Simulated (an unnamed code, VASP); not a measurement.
## One calculation of PO4, two programs

```
P O
1.0
     3.68858    0.00000    0.00000
     0.00000    3.68858    0.00000
     0.00000    0.00000    3.68858
P O
1 4
Direct
  0.50000 0.50000 0.50000
  0.00000 0.50000 0.50000
  0.50000 0.50000 0.00000
  0.50000 0.00000 0.50000
  0.00000 0.00000 0.00000
```

Change from the starting cell: species swapped into the Fe4N type (Pm-3m, No. 221).

Alike in both runs: task relaxation of cell and atoms; functional PBE; k mesh 6 × 6 × 6; occupations gaussian, width 0.1 eV; collinear spin.

```csv
,VASP,unnamed code
version,VASP 6.6.1,unnamed code
potentials or method,"VASP PAW PBE potentials, release 64 (P, O), cutoff 600 eV","scalar-relativistic, plane waves, PAW"
valence electrons in the cell,29,29
```

```tsv
	VASP	unnamed code	unnamed code less VASP
gap on the k mesh at the Fermi level, each at its own relaxed structure (eV)	none	none	-
net moment per atom (μB)	0.60	0.60	+0.001
size of the moment on the site where the two differ most (μB)	1.67	1.90	+0.232
relaxed volume (Å³/atom)	7.91	7.97	+0.062
relaxed cell length with the largest relative difference (Å)	3.407	3.416	+0.0088
```

Site moments also hang on the region over which each program counts them. A gap of «none» marks a metal or a gap that the smearing closes.

Noted on VASP's run: the volume moved by over 15 %.

Cost of the runs:

|  | VASP | unnamed code |
| --- | --- | --- |
| wall time | not given | 29 s |
| run on | 1 core | 1 thread |
| processor | virtual AMD Turin | Arm Neoverse V1 |
| launch command | `mpirun -np 1 vasp_std > vasp.out` | `dft run input.yaml --threads 1 --pin off --max-ram 2048MiB --backend cpu --events-out ev --progress --plain --runs-dir out` |

Each time is that of a single run on a host shared with other jobs, which can slow it. The unnamed code's time covers its whole relaxation, of 8 steps. The unnamed code was a development build.
